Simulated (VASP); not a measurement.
# Ga2AsP (P-4m2) in VASP: further runs

Ga2AsP is run at these levels: PBE; tasks: single point.

Everything below comes from runs of VASP 6.6.1. Logs are shortened: lines on timing, memory, paths and dates and some standing lists are left out, and cuts for length are marked.

## Step 1: The cell of the first run

It takes space group P-4m2 (No. 115, tetragonal). The conventional cell has a = 3.939 Å, b = 3.939 Å, c = 11.118 Å, α = 90.00°, β = 90.00°, γ = 90.00°. P (site symmetry 2mm) has 4 Ga at 2.38 Å within 3.1 Å. Ga (site symmetry -4m2) has 4 P at 2.38 Å within 3.1 Å. Ga (site symmetry 2mm) has 2 P at 2.38 Å and 2 As at 2.44 Å within 3.1 Å. Ga (site symmetry -4m2) has 4 As at 2.44 Å within 3.2 Å. Within 3.2 Å of As (site symmetry 2mm) lie 4 Ga at 2.44 Å.

## Step 2: Single point, PBE (21.56 Å³/atom)

File INCAR:

```
PREC = Accurate ; ENCUT = 520
EDIFF = 1E-7 ; ISMEAR = 0
SIGMA = 0.01 ; LREAL = F
LASPH = T ; NELM = 60
ALGO = Normal ; ISIF = 2
LWAVE = F ; LCHARG = F
GGA = PE ; NBANDS = 46
```

File KPOINTS:

```
regular mesh
0
Gamma
  6 6 2
```

File POSCAR:

```
Ga2AsP
1.0
    3.9388104686      0.0000000000      0.0000000000
    0.0000000000      3.9388104686      0.0000000000
    0.0000000000      0.0000000000     11.1184180304
P Ga As
2 4 2
Direct
    0.5000000000      0.0000000000      0.1203587626
    0.0000000000      0.5000000000      0.8796412374
    0.5000000000      0.5000000000      0.0000000000
    0.0000000000      0.0000000000      0.7593580544
    0.5000000000      0.5000000000      0.5000000000
    0.0000000000      0.0000000000      0.2406419456
    0.5000000000      0.0000000000      0.6296054517
    0.0000000000      0.5000000000      0.3703945483
```

Potentials or basis: VASP PAW PBE potentials, release 64 (P, Ga_d, As).

Run with:

```sh
$ cat potpaw_PBE.64/P/POTCAR potpaw_PBE.64/Ga_d/POTCAR potpaw_PBE.64/As/POTCAR > POTCAR
$ mpirun -np 1 vasp_std > vasp.out
```

OUTCAR:

```text
PREC = Accurate
   ENCUT = 520
   EDIFF = 1E-7
   ISMEAR = 0
   LREAL = F
   LASPH = T
   NELM = 60
   ISIF = 2
   GGA = PE

 ion  position               nearest neighbor table
   1  0.500  0.000  0.120-   6 2.38   6 2.38   3 2.38   3 2.38
   2  0.000  0.500  0.880-   4 2.38   4 2.38   3 2.38   3 2.38
   3  0.500  0.500  0.000-   1 2.38   2 2.38   1 2.38   2 2.38
   4  0.000  0.000  0.759-   2 2.38   2 2.38   7 2.44   7 2.44
   5  0.500  0.500  0.500-   7 2.44   8 2.44   7 2.44   8 2.44
   6  0.000  0.000  0.241-   1 2.38   1 2.38   8 2.44   8 2.44
   7  0.500  0.000  0.630-   5 2.44   5 2.44   4 2.44   4 2.44
   8  0.000  0.500  0.370-   5 2.44   5 2.44   6 2.44   6 2.44

  LATTYP: Found a simple tetragonal cell.
 ALAT       =     3.9388104686
 C/A-ratio  =     2.8227857418

  Lattice vectors:

 A1 = (   3.9388104686,   0.0000000000,   0.0000000000)
 A2 = (   0.0000000000,   3.9388104686,   0.0000000000)
 A3 = (   0.0000000000,   0.0000000000,  11.1184180304)

Analysis of symmetry for initial positions (statically):
=====================================================================
 Subroutine PRICEL returns:
 Original cell was already a primitive cell.

 Routine SETGRP: Setting up the symmetry group for a
 simple tetragonal supercell.

 Subroutine GETGRP returns: Found  8 space group operations
 (whereof  8 operations were pure point group operations)
 out of a pool of 16 trial point group operations.

The static configuration has the point symmetry D_2d.

Analysis of symmetry for dynamics (positions and initial velocities):
=====================================================================
 Subroutine PRICEL returns:
 Original cell was already a primitive cell.

 Routine SETGRP: Setting up the symmetry group for a
 simple tetragonal supercell.

 Subroutine GETGRP returns: Found  8 space group operations
 (whereof  8 operations were pure point group operations)
 out of a pool of 16 trial point group operations.

The dynamic configuration has the point symmetry D_2d.

 Subroutine INISYM returns: Found  8 space group operations
 (whereof  8 operations are pure point group operations),
 and found     1 'primitive' translations

----------------------------------------------------------------------------------------

                                     Primitive cell

  volume of cell :     172.4937

  direct lattice vectors                    reciprocal lattice vectors
     3.938810469  0.000000000  0.000000000     0.253883757  0.000000000  0.000000000
     0.000000000  3.938810469  0.000000000     0.000000000  0.253883757  0.000000000
     0.000000000  0.000000000 11.118418030     0.000000000  0.000000000  0.089940853

  length of vectors
     3.938810469  3.938810469 11.118418030     0.253883757  0.253883757  0.089940853

  position of ions in fractional coordinates (direct lattice)
     0.500000000  0.000000000  0.120358763
     0.000000000  0.500000000  0.879641237
     0.500000000  0.500000000  0.000000000
     0.000000000  0.000000000  0.759358054
     0.500000000  0.500000000  0.500000000
     0.000000000  0.000000000  0.240641946
     0.500000000  0.000000000  0.629605452
     0.000000000  0.500000000  0.370394548

  ion indices of the primitive-cell ions
   primitive index   ion index
                 1           1
                 2           2
                 3           3
                 4           4
                 5           5
                 6           6
                 7           7
                 8           8

----------------------------------------------------------------------------------------

 KPOINTS: regular mesh

Automatic generation of k-mesh.
 Grid dimensions read from file:
 generate k-points for:    6    6    2

 Generating k-lattice:

  Cartesian coordinates                     Fractional coordinates (reciprocal lattice)
     0.042313960  0.000000000  0.000000000     0.166666667  0.000000000  0.000000000
     0.000000000  0.042313960  0.000000000     0.000000000  0.166666667  0.000000000
     0.000000000  0.000000000  0.044970426     0.000000000  0.000000000  0.500000000

  Length of vectors
     0.042313960  0.042313960  0.044970426

  Shift w.r.t. Gamma in fractional coordinates (k-lattice)
     0.000000000  0.000000000  0.000000000

 Subroutine IBZKPT returns following result:
 ===========================================

 Found     20 irreducible k-points:

 Following reciprocal coordinates:
            Coordinates               Weight
  0.000000  0.000000  0.000000      1.000000
  0.166667  0.000000  0.000000      4.000000
  0.333333  0.000000  0.000000      4.000000
  0.500000  0.000000  0.000000      2.000000
  0.166667  0.166667  0.000000      4.000000
  0.333333  0.166667  0.000000      8.000000
[... 12 lines left out ...]
  0.500000  0.333333  0.500000      4.000000
  0.500000  0.500000  0.500000      1.000000
   k-points           NKPTS =     20   k-points in BZ     NKDIM =     20   number of bands    NBANDS=     46
   number of dos      NEDOS =    301   number of ions     NIONS =      8
   total plane-waves  NPLWV =  75600
   dimension x,y,z NGX =    30 NGY =   30 NGZ =   84
   dimension x,y,z NGXF=    60 NGYF=   60 NGZF=  168
   ions per type =               2   4   2
   NGX,Y,Z   is equivalent  to a cutoff of  12.66, 12.66, 12.56 a.u.
   NGXF,Y,Z  is equivalent  to a cutoff of  25.32, 25.32, 25.12 a.u.
 SYSTEM =  unknown system
   PREC   = accura    normal or accurate (medium, high low for compatibility)
   ISTART =      0    job   : 0-new  1-cont  2-samecut
   ICHARG =      2    charge: 1-file 2-atom 10-const
   ISPIN  =      1    spin polarized calculation?
   LNONCOLLINEAR =      F non collinear calculations
   LSORBIT =      F    spin-orbit coupling
   LASPH  =      T    aspherical Exc in radial PAW
   ENCUT  =  520.0 eV  38.22 Ry    6.18 a.u.   7.32  7.32 20.67*2*pi/ulx,y,z
   NELM   =     60;   NELMIN=  2; NELMDL= -5     # of ELM steps
   EDIFF  = 0.1E-06   stopping-criterion for ELM
   LREAL  =      F    real-space projection
   EDIFFG = 0.1E-05   stopping-criterion for IOM
   NSW    =      0    number of steps for IOM
   IBRION =     -1    ionic relax: 0-MD 1-quasi-New 2-CG
   NFREE  =      0    steps in history (QN), initial steepest desc. (CG)
   ISIF   =      2    stress and relaxation
   ISYM   =      2    0-nonsym 1-usesym 2-fastsym
   POTIM  = 0.5000    time-step for ionic-motion
   TEBEG  =    0.0;   TEEND  =   0.0 temperature during run
   PSTRESS=    0.0 pullay stress
   NELECT =      72.0000    total number of electrons
   NUPDOWN=      -1.0000    fix difference up-down
   EMIN   =  10.00;   EMAX   =-10.00  energy-range for DOS
   EFERMI =   0.00;   METHOD = LEGACY
   ISMEAR =     0;   SIGMA  =   0.01  broadening in eV -4-tet -1-fermi 0-gaus
   EFERMI_NEDOS =   21; number of points for ismear=-14 and -15
   IALGO  =     38    algorithm
   IMIX   =      4    mixing-type and parameters
     AMIX     =   0.40;   BMIX     =  1.00
     AMIX_MAG =   1.60;   BMIX_MAG =  1.00
  volume/ion in A,a.u.               =      21.56       145.51
  Fermi-wavevector in a.u.,A,eV,Ry     =   1.223474  2.312030 20.366393  1.496888
  Thomas-Fermi vector in A             =   2.358583
   LORBIT       =      0    0 simple, 1 ext, 2 COOP (PROOUT), +10 PAW based schemes
   GGA     = PE    functional components
   LHFCALC =     F    Hartree Fock is set to
   AEXX    =    0.0000 exact exchange contribution
   IVDW    =     0    specifies the selected vdW correction
   LEPSILON=     F    determine dielectric tensor
   LRPA    =     F    only Hartree local field effects (RPA)
 non-spin polarized calculation
 Gauss-broadening in eV      SIGMA  =   0.01
  energy-cutoff  :      520.00
  volume of cell :      172.49
 maximum number of plane-waves:      4705
 NGX is ok and might be reduce to    30
   NGX = 15   NGY = 15   NGZ = 41

 number of electron      71.9999960 magnetization

 Free energy of the ion-electron system (eV)
  ---------------------------------------------------
  ext. energy  EPLUGINS =         0.00000000
  ---------------------------------------------------
  free energy    TOTEN  =       -34.66891119 eV

  energy without entropy =      -34.66891119  energy(sigma->0) =      -34.66891119

 E-fermi :   4.3053     XC(G=0):  -9.6745

 val. band max:        4.2438853749   @ k =   0.0000   0.0000   0.0000
 cond. band min:       5.2857815651   @ k =   0.0000   0.0000   0.0000
 fundamental gap:      1.0418961902
 Fermi energy:         4.3053226405

 k-point     1 :       0.0000    0.0000    0.0000
  band No.  band energies     occupation
      1     -10.5929      2.00000
      2     -10.5350      2.00000
      3     -10.5300      2.00000
      4     -10.4944      2.00000
      5     -10.4944      2.00000
      6     -10.4643      2.00000
[... 38 lines left out ...]
     45       8.0141      0.00000
     46       8.1263      0.00000

 k-point     2 :       0.1667    0.0000    0.0000
  band No.  band energies     occupation
      1     -10.5866      2.00000
      2     -10.5382      2.00000
      3     -10.5310      2.00000
      4     -10.5019      2.00000
      5     -10.4923      2.00000
      6     -10.4614      2.00000
[... 38 lines left out ...]
     45       8.2712      0.00000
     46       8.9702      0.00000

 k-point     3 :       0.3333    0.0000    0.0000
  band No.  band energies     occupation
      1     -10.5761      2.00000
      2     -10.5514      2.00000
      3     -10.5390      2.00000
      4     -10.5175      2.00000
      5     -10.4879      2.00000
      6     -10.4641      2.00000
[... 38 lines left out ...]
     45       9.3006      0.00000
     46       9.3502      0.00000

 k-point     4 :       0.5000    0.0000    0.0000
  band No.  band energies     occupation
      1     -10.5726      2.00000
      2     -10.5592      2.00000
      3     -10.5439      2.00000
      4     -10.5279      2.00000
      5     -10.4858      2.00000
      6     -10.4660      2.00000
[... 724 lines left out ...]
     45      10.0095      0.00000
     46      10.0996      0.00000

 k-point    19 :       0.5000    0.3333    0.5000
  band No.  band energies     occupation
      1     -10.5877      2.00000
      2     -10.5849      2.00000
      3     -10.5592      2.00000
      4     -10.5558      2.00000
      5     -10.4603      2.00000
      6     -10.4444      2.00000
[... 38 lines left out ...]
     45      11.1625      0.00000
     46      11.2529      0.00000

 k-point    20 :       0.5000    0.5000    0.5000
  band No.  band energies     occupation
      1     -10.5935      2.00000
      2     -10.5935      2.00000
      3     -10.5648      2.00000
      4     -10.5648      2.00000
      5     -10.4499      2.00000
      6     -10.4387      2.00000
[... 38 lines left out ...]
     45      12.3765      0.00000
     46      12.4140      0.00000

------------------------ aborting loop because EDIFF is reached ----------------------------------------

  FORCE on cell =-STRESS in cart. coord.  units (eV):
  Direction    XX          YY          ZZ          XY          YZ          ZX
  --------------------------------------------------------------------------------------
  -------------------------------------------------------------------------------------
  Total        2.5285635      2.5285635      2.5241268      0.0000000      0.0000000      0.0000000
  in kB       23.4861205     23.4861205     23.4449111      0.0000000      0.0000000      0.0000000
  external PRESSURE =      23.4723841 kB  Pullay stress =       0.0000000 kB

 VOLUME and BASIS-vectors are now :
 -----------------------------------------------------------------------------
  energy-cutoff  :      520.00
  volume of cell :      172.49
      direct lattice vectors                 reciprocal lattice vectors
     3.938810469  0.000000000  0.000000000     0.253883757  0.000000000  0.000000000
     0.000000000  3.938810469  0.000000000     0.000000000  0.253883757  0.000000000
     0.000000000  0.000000000 11.118418030     0.000000000  0.000000000  0.089940853

 POSITION                                       TOTAL-FORCE (eV/Angst)
 -----------------------------------------------------------------------------------
      1.96941      0.00000      1.33820         0.000000     -0.000000      0.002922
      0.00000      1.96941      9.78022         0.000000     -0.000000     -0.002922
      1.96941      1.96941      0.00000         0.000000      0.000000     -0.000000
      0.00000      0.00000      8.44286         0.000000     -0.000000      0.026177
      1.96941      1.96941      5.55921         0.000000      0.000000     -0.000000
      0.00000      0.00000      2.67556         0.000000     -0.000000     -0.026177
      1.96941      0.00000      7.00022         0.000000     -0.000000     -0.002213
      0.00000      1.96941      4.11820         0.000000     -0.000000      0.002213
 -----------------------------------------------------------------------------------
    total drift:                                0.000000      0.000000      0.000000

  FREE ENERGIE OF THE ION-ELECTRON SYSTEM (eV)
  ---------------------------------------------------
  free  energy   TOTEN  =       -34.6689111938 eV

  energy  without entropy=      -34.6689111938  energy(sigma->0) =      -34.66891119
```

Run time: 1.9 min. Hardware: 1 thread of Intel Xeon 6975P-C (Granite Rapids), shared host; peak memory 0.33 GiB.

Results:

* Free energy: -34.6689 eV
* Pressure: 2.3 GPa
* Largest force: 0.026 eV/Å
* Band gap on the k mesh: 1.04 eV

Forces on the atoms (eV/Å):
```
P    0.000  0.000  0.003
P    0.000  0.000 -0.003
Ga   0.000  0.000  0.000
Ga   0.000  0.000  0.026
Ga   0.000  0.000  0.000
Ga   0.000  0.000 -0.026
As   0.000  0.000 -0.002
As   0.000  0.000  0.002
```

Levels at points of the mesh, in eV from the valence-band top:
```tsv
k point	band 32	band 33	band 34	band 35	band 36	band 37	band 38	band 39	band 40	band 41
(0.00, 0.00, 0.00)	-1.64	-1.64	-0.05	0.00	0.00	1.04	1.49	1.50	2.03	2.22
(0.50, 0.00, 0.00)	-1.52	-1.16	-1.15	-0.90	-0.89	1.25	1.25	2.86	2.86	4.58
(0.50, 0.50, 0.00)	-3.40	-2.68	-2.68	-2.68	-2.68	1.53	1.53	1.71	1.71	4.67
(0.00, 0.00, 0.50)	-1.72	-0.84	-0.84	-0.49	-0.49	1.37	1.51	2.29	2.39	2.50
(0.50, 0.00, 0.50)	-2.26	-1.53	-1.51	-0.90	-0.89	2.18	2.18	2.38	2.38	4.39
(0.50, 0.50, 0.50)	-3.19	-3.12	-3.06	-2.97	-2.97	2.49	2.49	2.80	2.80	2.80
```

A k mesh can miss the band edges.

(Continued in part 2 of 2.)
